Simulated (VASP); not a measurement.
# Mo (Im-3m) in VASP: notebook

Mo is run at these levels: PBEsol; tasks: single point.

Program: VASP 6.6.1. These are calculated values, not measurements. Logs are shortened: lines on timing, memory, paths and dates and some standing lists are left out, and cuts for length are marked.

## (1) The cell of the first run

It takes space group Im-3m (No. 229, cubic). Conventional cell: a = 3.066 Å, b = 3.066 Å, c = 3.066 Å, α = 90.00°, β = 90.00°, γ = 90.00°. Mo (site symmetry m-3m) has 14 Mo at 2.66 to 3.07 Å within 3.5 Å.

## (2) Single point, PBEsol (14.41 Å³/atom)

INCAR reads:

```
SYSTEM = Mo
PREC     = Accurate       ! precision mode
ENCUT    = 500            ! plane-wave cutoff, eV
EDIFF    = 1E-6           ! SCF threshold, eV
ISMEAR   = -1             ! smearing method
SIGMA    = 0.08           ! smearing width, eV
LREAL    = .FALSE.        ! projectors in reciprocal space
LASPH    = .TRUE.         ! aspherical terms in the spheres
NELM     = 120            ! most SCF steps
ALGO     = Normal         ! electronic algorithm
ISIF     = 2              ! what is computed and relaxed
LWAVE    = .FALSE.        ! write WAVECAR
LCHARG   = .FALSE.        ! write CHGCAR
GGA      = PS             ! functional
NBANDS   = 13             ! bands
GGA_COMPAT= .FALSE.
```

KPOINTS reads:

```
regular mesh
0
G
  17 17 17
  0 0 0
```

POSCAR reads:

```
Mo
1.0
   -1.5331172920      1.5331172920      1.5331172920
    1.5331172920     -1.5331172920      1.5331172920
    1.5331172920      1.5331172920     -1.5331172920
Mo
1
Direct
    0.0000000000      0.0000000000      0.0000000000
```

Potentials or basis: VASP PAW PBE potentials, release 64 (Mo_sv).

Started as:

```bash
$ cat potpaw_PBE.64/Mo_sv/POTCAR > POTCAR
$ mpirun -np 1 vasp_std > vasp.out
```

OUTCAR:

```text
SYSTEM = Mo
   PREC = Accurate
   ENCUT = 500
   EDIFF = 1E-6
   ISMEAR = -1
   LREAL = .FALSE.
   LASPH = .TRUE.
   NELM = 120
   ISIF = 2
   GGA = PS

 ion  position               nearest neighbor table
   1  0.000  0.000  0.000-

  LATTYP: Found a body centered cubic cell.
 ALAT       =     3.0662345840

  Lattice vectors:

 A1 = (  -1.5331172920,   1.5331172920,   1.5331172920)
 A2 = (   1.5331172920,  -1.5331172920,   1.5331172920)
 A3 = (   1.5331172920,   1.5331172920,  -1.5331172920)

Analysis of symmetry for initial positions (statically):
=====================================================================
 Subroutine PRICEL returns:
 Original cell was already a primitive cell.

 Routine SETGRP: Setting up the symmetry group for a
 body centered cubic supercell.

 Subroutine GETGRP returns: Found 48 space group operations
 (whereof 48 operations were pure point group operations)
 out of a pool of 48 trial point group operations.

The static configuration has the point symmetry O_h .

Analysis of symmetry for dynamics (positions and initial velocities):
=====================================================================
 Subroutine PRICEL returns:
 Original cell was already a primitive cell.

 Routine SETGRP: Setting up the symmetry group for a
 body centered cubic supercell.

 Subroutine GETGRP returns: Found 48 space group operations
 (whereof 48 operations were pure point group operations)
 out of a pool of 48 trial point group operations.

The dynamic configuration has the point symmetry O_h .

 Subroutine INISYM returns: Found 48 space group operations
 (whereof 48 operations are pure point group operations),
 and found     1 'primitive' translations

----------------------------------------------------------------------------------------

                                     Primitive cell

  volume of cell :      14.4141

  direct lattice vectors                    reciprocal lattice vectors
    -1.533117292  1.533117292  1.533117292     0.000000000  0.326132908  0.326132908
     1.533117292 -1.533117292  1.533117292     0.326132908  0.000000000  0.326132908
     1.533117292  1.533117292 -1.533117292     0.326132908  0.326132908  0.000000000

  length of vectors
     2.655437044  2.655437044  2.655437044     0.461221581  0.461221581  0.461221581

  position of ions in fractional coordinates (direct lattice)
     0.000000000  0.000000000  0.000000000

  ion indices of the primitive-cell ions
   primitive index   ion index
                 1           1

----------------------------------------------------------------------------------------

 KPOINTS: regular mesh

Automatic generation of k-mesh.
 Grid dimensions read from file:
 generate k-points for:   17   17   17

 Generating k-lattice:

  Cartesian coordinates                     Fractional coordinates (reciprocal lattice)
     0.000000000  0.019184289  0.019184289     0.058823529  0.000000000  0.000000000
     0.019184289  0.000000000  0.019184289     0.000000000  0.058823529  0.000000000
     0.019184289  0.019184289  0.000000000     0.000000000  0.000000000  0.058823529

  Length of vectors
     0.027130681  0.027130681  0.027130681

  Shift w.r.t. Gamma in fractional coordinates (k-lattice)
     0.000000000  0.000000000  0.000000000

 Subroutine IBZKPT returns following result:
 ===========================================

 Found    165 irreducible k-points:

 Following reciprocal coordinates:
            Coordinates               Weight
  0.000000  0.000000  0.000000      1.000000
  0.058824  0.000000  0.000000     12.000000
  0.117647  0.000000  0.000000     12.000000
  0.176471  0.000000  0.000000     12.000000
  0.235294  0.000000  0.000000     12.000000
  0.294118  0.000000  0.000000     12.000000
[... 16 lines left out ...]
  0.411765  0.117647  0.000000     48.000000
  0.176471  0.176471  0.000000     24.000000
 [... further k-points ...]
   k-points           NKPTS =    165   k-points in BZ     NKDIM =    165   number of bands    NBANDS=     13
   number of dos      NEDOS =    301   number of ions     NIONS =      1
   total plane-waves  NPLWV =   8000
   dimension x,y,z NGX =    20 NGY =   20 NGZ =   20
   dimension x,y,z NGXF=    40 NGYF=   40 NGZF=   40
   ions per type =               1
   NGX,Y,Z   is equivalent  to a cutoff of  12.52, 12.52, 12.52 a.u.
   NGXF,Y,Z  is equivalent  to a cutoff of  25.04, 25.04, 25.04 a.u.
 SYSTEM =  Mo
   PREC   = accura    normal or accurate (medium, high low for compatibility)
   ISTART =      0    job   : 0-new  1-cont  2-samecut
   ICHARG =      2    charge: 1-file 2-atom 10-const
   ISPIN  =      1    spin polarized calculation?
   LNONCOLLINEAR =      F non collinear calculations
   LSORBIT =      F    spin-orbit coupling
   LASPH  =      T    aspherical Exc in radial PAW
   ENCUT  =  500.0 eV  36.75 Ry    6.06 a.u.   4.84  4.84  4.84*2*pi/ulx,y,z
   NELM   =    120;   NELMIN=  2; NELMDL= -5     # of ELM steps
   EDIFF  = 0.1E-05   stopping-criterion for ELM
   LREAL  =      F    real-space projection
   EDIFFG = 0.1E-04   stopping-criterion for IOM
   NSW    =      0    number of steps for IOM
   IBRION =     -1    ionic relax: 0-MD 1-quasi-New 2-CG
   NFREE  =      0    steps in history (QN), initial steepest desc. (CG)
   ISIF   =      2    stress and relaxation
   ISYM   =      2    0-nonsym 1-usesym 2-fastsym
   POTIM  = 0.5000    time-step for ionic-motion
   TEBEG  =    0.0;   TEEND  =   0.0 temperature during run
   PSTRESS=    0.0 pullay stress
   NELECT =      14.0000    total number of electrons
   NUPDOWN=      -1.0000    fix difference up-down
   EMIN   =  10.00;   EMAX   =-10.00  energy-range for DOS
   EFERMI =   0.00;   METHOD = LEGACY
   ISMEAR =    -1;   SIGMA  =   0.08  broadening in eV -4-tet -1-fermi 0-gaus
   EFERMI_NEDOS =   21; number of points for ismear=-14 and -15
   IALGO  =     38    algorithm
   IMIX   =      4    mixing-type and parameters
     AMIX     =   0.40;   BMIX     =  1.00
     AMIX_MAG =   1.60;   BMIX_MAG =  1.00
  volume/ion in A,a.u.               =      14.41        97.27
  Fermi-wavevector in a.u.,A,eV,Ry     =   1.621270  3.063757 35.763156  2.628518
  Thomas-Fermi vector in A             =   2.715074
   LORBIT       =      0    0 simple, 1 ext, 2 COOP (PROOUT), +10 PAW based schemes
   GGA     = PS    functional components
   LHFCALC =     F    Hartree Fock is set to
   AEXX    =    0.0000 exact exchange contribution
   IVDW    =     0    specifies the selected vdW correction
   LEPSILON=     F    determine dielectric tensor
   LRPA    =     F    only Hartree local field effects (RPA)
 non-spin polarized calculation
  energy-cutoff  :      500.00
  volume of cell :       14.41
 maximum number of plane-waves:       375
   NGX =  9   NGY =  9   NGZ =  9

 number of electron      13.9999999 magnetization

 Free energy of the ion-electron system (eV)
  ---------------------------------------------------
  ext. energy  EPLUGINS =         0.00000000
  ---------------------------------------------------
  free energy    TOTEN  =       -11.72780048 eV

  energy without entropy =      -11.71572952  energy(sigma->0) =      -11.72176500

 E-fermi :  13.8724     XC(G=0): -13.9927

 val. band max:       13.8362202039   @ k =  -0.4118   0.4118   0.0588
 cond. band min:      13.8727320416   @ k =  -0.3529   0.3529   0.2353
 fundamental gap:      0.0365118377
 Fermi energy:        13.8723892711

 k-point     1 :       0.0000    0.0000    0.0000
  band No.  band energies     occupation
      1     -47.4093      2.00000
      2     -20.4810      2.00000
      3     -20.4810      2.00000
      4     -20.4810      2.00000
      5       6.2809      2.00000
      6      12.2771      2.00000
      7      12.2771      2.00000
      8      12.2771      2.00000
      9      15.6074      0.00000
     10      15.6074      0.00000
     11      28.7269      0.00000
     12      28.7269      0.00000
     13      28.7269      0.00000

 k-point     2 :       0.0588    0.0000    0.0000
  band No.  band energies     occupation
      1     -47.3972      2.00000
      2     -20.5475      2.00000
      3     -20.5011      2.00000
      4     -20.4816      2.00000
      5       6.4501      2.00000
      6      12.1778      2.00000
      7      12.2605      2.00000
      8      12.4381      2.00000
      9      15.4547      0.00000
     10      15.6086      0.00000
     11      28.8628      0.00000
     12      29.0131      0.00000
     13      29.1004      0.00000

 k-point     3 :       0.1176    0.0000    0.0000
  band No.  band energies     occupation
      1     -47.3624      2.00000
      2     -20.7357      2.00000
      3     -20.5584      2.00000
      4     -20.4835      2.00000
      5       6.9253      2.00000
      6      11.9055      2.00000
      7      12.1875      2.00000
      8      12.9139      1.99999
      9      15.1388      0.00000
     10      15.6206      0.00000
     11      29.1893      0.00000
     12      29.8435      0.00000
     13      30.0274      0.00000
[... 305 lines left out ...]
 k-point    23 :       0.4118    0.1176    0.0000
  band No.  band energies     occupation
      1     -47.0315      2.00000
      2     -22.2069      2.00000
      3     -21.1294      2.00000
      4     -20.5875      2.00000
      5       8.4164      2.00000
      6      10.1595      2.00000
      7      14.0348      0.23218
      8      15.5326      0.00000
      9      16.9841      0.00000
     10      20.2579      0.00000
     11      26.2908      0.00000
     12      26.9081      0.00000
     13      31.5644      0.00000

 k-point    24 :       0.1765    0.1765    0.0000
  band No.  band energies     occupation
      1     -47.1619      2.00000
      2     -21.6488      2.00000
      3     -20.8695      2.00000
      4     -20.6042      2.00000
      5       9.1210      2.00000
      6      10.9111      2.00000
      7      11.3672      2.00000
      8      14.6623      0.00010
      9      16.2737      0.00000
     10      16.8511      0.00000
     11      29.2351      0.00000
     12      30.3588      0.00000
     13      33.0102      0.00000

 [... further k-points ...]

------------------------ aborting loop because EDIFF is reached ----------------------------------------

  FORCE on cell =-STRESS in cart. coord.  units (eV):
  Direction    XX          YY          ZZ          XY          YZ          ZX
  --------------------------------------------------------------------------------------
  -------------------------------------------------------------------------------------
  Total        1.8397470      1.8397470      1.8397470      0.0000000      0.0000000      0.0000000
  in kB      204.4949307    204.4949307    204.4949307      0.0000000      0.0000000      0.0000000
  external PRESSURE =     204.4949307 kB  Pullay stress =       0.0000000 kB

 VOLUME and BASIS-vectors are now :
 -----------------------------------------------------------------------------
  energy-cutoff  :      500.00
  volume of cell :       14.41
      direct lattice vectors                 reciprocal lattice vectors
    -1.533117292  1.533117292  1.533117292     0.000000000  0.326132908  0.326132908
     1.533117292 -1.533117292  1.533117292     0.326132908  0.000000000  0.326132908
     1.533117292  1.533117292 -1.533117292     0.326132908  0.326132908  0.000000000

 POSITION                                       TOTAL-FORCE (eV/Angst)
 -----------------------------------------------------------------------------------
      0.00000      0.00000      0.00000         0.000000      0.000000      0.000000
 -----------------------------------------------------------------------------------
    total drift:                                0.000000     -0.000000      0.000000

  FREE ENERGIE OF THE ION-ELECTRON SYSTEM (eV)
  ---------------------------------------------------
  free  energy   TOTEN  =       -11.7278004830 eV

  energy  without entropy=      -11.7157295179  energy(sigma->0) =      -11.72176500
```

Wall time 11 s (1 thread of Intel Xeon 8481C, shared host); peak memory 0.14 GiB.

What came out:

- Free energy: -11.7278 eV
- Pressure: 20.4 GPa
- Band gap on the k mesh: zero (bands 7 and 8 overlap by 5.76 eV)

Caveat: the cell stands under pressure; the PAW data sets were made with another functional, which shifts forces and pressure a little.

## (3) Single point, PBEsol (11.04 Å³/atom)

This run uses another cell than the first one, of 11.04 Å³/atom.

INCAR is that of step 2.

KPOINTS reads:

```
Automatic mesh
0
G
  17 17 17
  0 0 0
```

POSCAR reads:

```
Mo
1.0
   -1.4027391872      1.4027391872      1.4027391872
    1.4027391872     -1.4027391872      1.4027391872
    1.4027391872      1.4027391872     -1.4027391872
Mo
1
Direct
    0.0000000000      0.0000000000      0.0000000000
```

Potentials or basis: VASP PAW PBE potentials, release 64 (Mo_sv).

Started as:

```bash
$ cat potpaw_PBE.64/Mo_sv/POTCAR > POTCAR
$ mpirun -np 1 vasp_std > vasp.out
```

OUTCAR:

```text
SYSTEM = Mo
   PREC = Accurate
   ENCUT = 500
   EDIFF = 1E-6
   ISMEAR = -1
   LREAL = .FALSE.
   LASPH = .TRUE.
   NELM = 120
   ISIF = 2
   GGA = PS

 ion  position               nearest neighbor table
   1  0.000  0.000  0.000-

  LATTYP: Found a body centered cubic cell.
 ALAT       =     2.8054783744

  Lattice vectors:

 A1 = (  -1.4027391872,   1.4027391872,   1.4027391872)
 A2 = (   1.4027391872,  -1.4027391872,   1.4027391872)
 A3 = (   1.4027391872,   1.4027391872,  -1.4027391872)

Analysis of symmetry for initial positions (statically):
=====================================================================
 Subroutine PRICEL returns:
 Original cell was already a primitive cell.

 Routine SETGRP: Setting up the symmetry group for a
 body centered cubic supercell.

 Subroutine GETGRP returns: Found 48 space group operations
 (whereof 48 operations were pure point group operations)
 out of a pool of 48 trial point group operations.

The static configuration has the point symmetry O_h .

Analysis of symmetry for dynamics (positions and initial velocities):
=====================================================================
 Subroutine PRICEL returns:
 Original cell was already a primitive cell.

 Routine SETGRP: Setting up the symmetry group for a
 body centered cubic supercell.

 Subroutine GETGRP returns: Found 48 space group operations
 (whereof 48 operations were pure point group operations)
 out of a pool of 48 trial point group operations.

The dynamic configuration has the point symmetry O_h .

 Subroutine INISYM returns: Found 48 space group operations
 (whereof 48 operations are pure point group operations),
 and found     1 'primitive' translations

----------------------------------------------------------------------------------------

                                     Primitive cell
[... 114 lines left out ...]
   GGA     = PS    functional components
   LHFCALC =     F    Hartree Fock is set to
   AEXX    =    0.0000 exact exchange contribution
   IVDW    =     0    specifies the selected vdW correction
   LEPSILON=     F    determine dielectric tensor
   LRPA    =     F    only Hartree local field effects (RPA)
 non-spin polarized calculation
  energy-cutoff  :      500.00
  volume of cell :       11.04
 maximum number of plane-waves:       321
 NGX is ok and might be reduce to    18

 number of electron      13.9999997 magnetization

 Free energy of the ion-electron system (eV)
  ---------------------------------------------------
  ext. energy  EPLUGINS =         0.00000000
  ---------------------------------------------------
  free energy    TOTEN  =        -9.94009408 eV

  energy without entropy =       -9.92766508  energy(sigma->0) =       -9.93387958

 E-fermi :  19.0919     XC(G=0): -15.6002

 val. band max:       19.0543648354   @ k =  -0.4706   0.4706   0.2941
 cond. band min:      19.1080830930   @ k =  -0.4706   0.4706   0.2353
 fundamental gap:      0.0537182576
 Fermi energy:        19.0919401942

 k-point     1 :       0.0000    0.0000    0.0000
  band No.  band energies     occupation
      1     -42.8321      2.00000
      2     -14.6438      2.00000
      3     -14.6438      2.00000
      4     -14.6438      2.00000
      5      11.0495      2.00000
      6      16.6286      2.00000
      7      16.6286      2.00000
      8      16.6286      2.00000
      9      21.1483      0.00000
     10      21.1483      0.00000
     11      33.9118      0.00000
     12      33.9118      0.00000
     13      33.9118      0.00000
[... 354 lines left out ...]
  band No.  band energies     occupation
      1     -42.1754      2.00000
      2     -17.1720      2.00000
      3     -15.5087      2.00000
      4     -14.9261      2.00000
      5      13.4387      2.00000
      6      14.7775      2.00000
      7      16.1908      2.00000
      8      19.7695      0.00042
      9      22.3172      0.00000
     10      23.3790      0.00000
     11      36.4292      0.00000
     12      37.5110      0.00000
     13      40.8715      0.00000

 [... further k-points ...]

------------------------ aborting loop because EDIFF is reached ----------------------------------------

  FORCE on cell =-STRESS in cart. coord.  units (eV):
  Direction    XX          YY          ZZ          XY          YZ          ZX
  --------------------------------------------------------------------------------------
  -------------------------------------------------------------------------------------
  Total       12.4342259     12.4342259     12.4342259     -0.0000000      0.0000000     -0.0000000
  in kB     1804.4238418   1804.4238418   1804.4238418     -0.0000000      0.0000000     -0.0000000
  external PRESSURE =    1804.4238418 kB  Pullay stress =       0.0000000 kB

 VOLUME and BASIS-vectors are now :
 -----------------------------------------------------------------------------
  energy-cutoff  :      500.00
  volume of cell :       11.04
      direct lattice vectors                 reciprocal lattice vectors
    -1.402739187  1.402739187  1.402739187     0.000000000  0.356445449  0.356445449
     1.402739187 -1.402739187  1.402739187     0.356445449  0.000000000  0.356445449
     1.402739187  1.402739187 -1.402739187     0.356445449  0.356445449  0.000000000

 POSITION                                       TOTAL-FORCE (eV/Angst)
 -----------------------------------------------------------------------------------
      0.00000      0.00000      0.00000         0.000000     -0.000000     -0.000000
 -----------------------------------------------------------------------------------
    total drift:                                0.000000      0.000000      0.000000

  FREE ENERGIE OF THE ION-ELECTRON SYSTEM (eV)
  ---------------------------------------------------
  free  energy   TOTEN  =        -9.9400940758 eV

  energy  without entropy=       -9.9276650754  energy(sigma->0) =       -9.93387958
```

OSZICAR:

```text
N       E                     dE             d eps       ncg     rms          rms(c)
DAV:   1     0.888837046131E+02    0.88884E+02   -0.79337E+03  4369   0.111E+03
DAV:   2    -0.941210061558E+01   -0.98296E+02   -0.94290E+02  4840   0.314E+02
DAV:   3    -0.103839727595E+02   -0.97187E+00   -0.97029E+00  4870   0.313E+01
DAV:   4    -0.103857289056E+02   -0.17561E-02   -0.17561E-02  4880   0.157E+00
DAV:   5    -0.103857362674E+02   -0.73617E-05   -0.73631E-05  4815   0.927E-02    0.348E+01
DAV:   6    -0.100319591222E+02    0.35378E+00   -0.30854E-01  4505   0.741E+00    0.157E+01
DAV:   7    -0.994394001776E+01    0.88019E-01   -0.13713E-01  4715   0.481E+00    0.113E+00
DAV:   8    -0.994008770729E+01    0.38523E-02   -0.59131E-03  4385   0.104E+00    0.198E-01
DAV:   9    -0.994008652502E+01    0.11823E-05   -0.30582E-05  5085   0.674E-02    0.671E-02
DAV:  10    -0.994009393189E+01   -0.74069E-05   -0.77834E-06  4495   0.355E-02    0.357E-03
DAV:  11    -0.994009407584E+01   -0.14394E-06   -0.30931E-07  2385   0.759E-03
   1 F= -.99400941E+01 E0= -.99338796E+01  d E =-.124290E-01
```

Run time: 12 s. Hardware: 1 thread of Intel Xeon 8481C, shared host; peak memory 0.13 GiB.

What came out:

```yaml
Free_energy: -9.9401 eV
Pressure: 180.4 GPa
Band_gap_on_the_k_mesh: zero (bands 7 and 8 overlap by 8.26 eV)
```

Levels at points of the mesh, in eV from the Fermi level:
| k point | band 4 | band 5 | band 6 | band 7 | band 8 | band 9 | band 10 | band 11 |
| --- | --- | --- | --- | --- | --- | --- | --- | --- |
| (0.00, 0.00, 0.00) | -33.74 | -8.04 | -2.46 | -2.46 | -2.46 | 2.06 | 2.06 | 14.82 |

Caveat: the cell stands under pressure; the PAW data sets were made with another functional, which shifts forces and pressure a little.

The gap in the log of VASP goes by the Fermi energy; the results here count the filled bands.